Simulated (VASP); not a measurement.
Runs of VASP 6.6.1 on Al2Ru. The structure is that of space group I4/mmm (No. 139), or close to it. The cells are those of the table. 

| fixed moment (μB) | cell | pressure (GPa) | moment (μB) | largest force (eV/Å) |
| --- | --- | --- | --- | --- |
| 0.9375 | a = 4.715 Å, angles 141.6, 141.6, 55.4°, 3 atoms | (b) | 0.94 | 0.22 |
| 0.375 | a = 4.581 Å, angles 141.6, 141.6, 55.4°, 3 atoms | (a) | 0.38 | 0.20 |
| 0.1875 | a = 4.437 Å, angles 141.6, 141.6, 55.4°, 3 atoms | 52.9 | 0.19 | 0.77 |
| 0.1875 | a = 4.284 Å, angles 141.6, 141.6, 55.4°, 3 atoms | 103.7 | 0.19 | 1.47 |
| 0.375 | a = 4.715 Å, angles 141.6, 141.6, 55.4°, 3 atoms | 1.1 | 0.38 | 0.14 |

Alike in all rows: task single point; level LDA; potentials or basis VASP PAW LDA potentials, release 64 (Al, Ru_pv); spin collinear, ferromagnetic start; k mesh 20 × 20 × 20; cutoff (eV) 520; smearing gaussian 0.15 eV.

Question: Estimate the missing entries.

Answer: (a) 21.4; (b) 3.4.

Caveats: the total moment is fixed, so each spin has its own Fermi level and the state may be an excited one; the cell stands under pressure (at least some runs); the stress differs along the axes, from -0 to 5 GPa (at least some runs); forces of over 1 eV/Å act on the atoms, so gaps and moduli don't describe the material at rest (at least some runs).

Cost: 5 timed runs behind this (LDA single point; inputs of 3 atoms) needed 8.6 to 41 min of wall time each (median 9.5 min), on 1 to 4 MPI ranks of Intel Xeon 6975P-C (Granite Rapids) or virtual AMD Turin. Launch command of the longest: `mpirun -np 1 vasp_std > vasp.out`. The hosts were shared with other jobs.
